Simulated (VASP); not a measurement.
A run of VASP 6.6.1 is set up as follows.

The input INCAR:

```
SYSTEM = Hf3N4
PREC = Accurate
ENCUT = 600
EDIFF = 1E-6
ISMEAR = 0
SIGMA = 0.02
LREAL = .False.
LASPH = .True.
NELM = 120
ALGO = Normal
ISIF = 2
LWAVE = .False.
LCHARG = .False.
GGA = PS
NBANDS = 63
GGA_COMPAT = .False.
```

Contents of KPOINTS:

```
Automatic mesh
0
Gamma
  6 6 6
  0 0 0
```

POSCAR

```
Hf3N4
1.0
    0.0000000000      4.5906131710      4.5906131710
    4.5906131710      0.0000000000      4.5906131710
    4.5906131710      4.5906131710      0.0000000000
Hf N
6 8
Direct
    0.6250000000      0.6250000000      0.1250000000
    0.6250000000      0.6250000000      0.6250000000
    0.2500000000      0.2500000000      0.2500000000
    0.6250000000      0.1250000000      0.6250000000
    0.0000000000      0.0000000000      0.0000000000
    0.1250000000      0.6250000000      0.6250000000
    0.8670675344      0.8670675344      0.3987973967
    0.8670675344      0.3987973967      0.8670675344
    0.3987973967      0.8670675344      0.8670675344
    0.8670675344      0.8670675344      0.8670675344
    0.3829324656      0.3829324656      0.3829324656
    0.8512026033      0.3829324656      0.3829324656
    0.3829324656      0.3829324656      0.8512026033
    0.3829324656      0.8512026033      0.3829324656
```

Potentials or basis: VASP PAW PBE potentials, release 64 (Hf_pv, N).

Run with:

```bash
$ cat potpaw_PBE.64/Hf_pv/POTCAR potpaw_PBE.64/N/POTCAR > POTCAR
$ mpirun -np 1 vasp_std > vasp.out
```

(1) Predict the pressure.

(2) What does it give for the largest force?

(3) Predict the band gap on the k mesh.

Answers

(1) -13.5 GPa.

(2) 0.043 eV/Å.

(3) 0.89 eV (least direct gap 1.05 eV).

Caveat: the cell stands under tension; the PAW data sets were made with another functional, which shifts forces and pressure a little; spin-orbit coupling is left out, which moves the levels of the heavy elements.

Cost: the PBEsol single point behind this (14 atoms in its input) took 7.3 min (wall time) on one MPI rank of virtual AMD Turin. The host was shared with other jobs.
